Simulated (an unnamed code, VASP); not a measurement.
## Zr2N: VASP beside the unnamed code

```
Zr N
1.0
    -1.90271    1.99583    3.55908
     1.90271   -1.99583    3.55908
     1.90271    1.99583   -3.55908
Zr N
2 1
Direct
  0.21723 0.21723 0.00000
  0.78277 0.78277 0.00000
  0.00000 0.50000 0.50000
```

Alike in both runs: task single point; functional PBE; k mesh 6 × 6 × 6; occupations gaussian, width 0.1 eV; no spin polarisation.

|  | VASP | unnamed code |
| --- | --- | --- |
| version | VASP 6.6.1 | unnamed code |
| potentials or method | VASP PAW PBE potentials, release 64 (Zr_sv, N), cutoff 520 eV | scalar-relativistic, plane waves, PAW |
| valence electrons in the cell | 29 | 29 |

```csv
,VASP,unnamed code,unnamed code less VASP
gap on the k mesh at the Fermi level (eV),none,none,-
pressure (GPa),-8.6,-8.7,-0.09
"traceless stress, the component that is largest in VASP (GPa)",14.63,14.63,-0.002
rms of the force components (eV/Å),0.219,0.219,+0.0001
```

Atom by atom the forces differ by 0.000 eV/Å (rms over components). A gap of «none» marks a metal or a gap that the smearing closes. With one functional, cell and mesh, what is left measures potentials, basis and numerics.

The k mesh is coarse, so the values compare programs but aren't converged.

Time and hardware:

|  | VASP | unnamed code |
| --- | --- | --- |
| wall time | not given | 1.2 s |
| run on | 1 core | 1 thread |
| processor | Intel Xeon 8259CL | AMD EPYC 9R45 (Zen 5) |
| launch command | `mpirun -np 1 vasp_std > vasp.out` | `dft run input.yaml --threads 1 --pin off --max-ram 2560MiB --backend cpu --events-out ev --progress --plain --runs-dir out` |

Each time is that of a single run on a shared host, so it is rough. A time includes anything else that the run computed. The unnamed code was a development build.
